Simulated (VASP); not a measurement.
Mg5Te3, 8 atoms in the cell. Symmetry: P4/mmm, No. 123, tetragonal system. Conventional cell: a = 3.982 Å, b = 3.982 Å, c = 13.135 Å, α = 90.00°, β = 90.00°, γ = 90.00°. Within 3.7 Å of Mg (site symmetry 4/mmm) lie 2 Te at 2.81 Å and 8 Mg at 3.27 Å. Within 4.1 Å of Mg (site symmetry 4mm) lie 6 Mg at 3.09 to 3.98 Å and 8 Te at 3.21 to 3.58 Å. Within 4.0 Å of Mg (site symmetry 4mm) lie 4 Te at 3.04 Å and 10 Mg at 3.27 to 3.98 Å. Te (site symmetry 4mm) has 9 Mg at 2.81 to 3.58 Å and 1 Te at 3.76 Å within 3.8 Å. Within 4.2 Å of Te (site symmetry 4/mmm) lie 8 Mg at 3.21 Å and 6 Te at 3.76 to 3.98 Å. 

| Property | Result |
| --- | --- |
| Program | VASP 6.6.1 |
| Task | single point |
| Functional | PBE |
| Potentials or basis | VASP PAW PBE potentials, release 64 (Mg, Te) |
| Cutoff | 600 eV |
| k mesh | 4 × 4 × 2 |
| Occupations | gaussian, width 0.2 eV |
| Spin | no spin polarisation |
| Dipole correction | no |
| Further INCAR settings | ALGO = Normal; EDIFF = 1e-06; NBANDS = 24 |

Potentials or basis: VASP PAW PBE potentials, release 64 (Mg, Te).

Command:

```console
$ cat potpaw_PBE.64/Mg/POTCAR potpaw_PBE.64/Te/POTCAR > POTCAR
$ mpirun -np 1 vasp_std > vasp.out
```

Hardware: 1 thread of Intel Xeon 8481C (shared host).

**Question.** Estimate the wall time of this run.

**Answer.** It took 62 s on 1 thread of Intel Xeon 8481C, on a shared host, peak memory 0.35 GiB. Counts: scf iterations 13, k points 12.
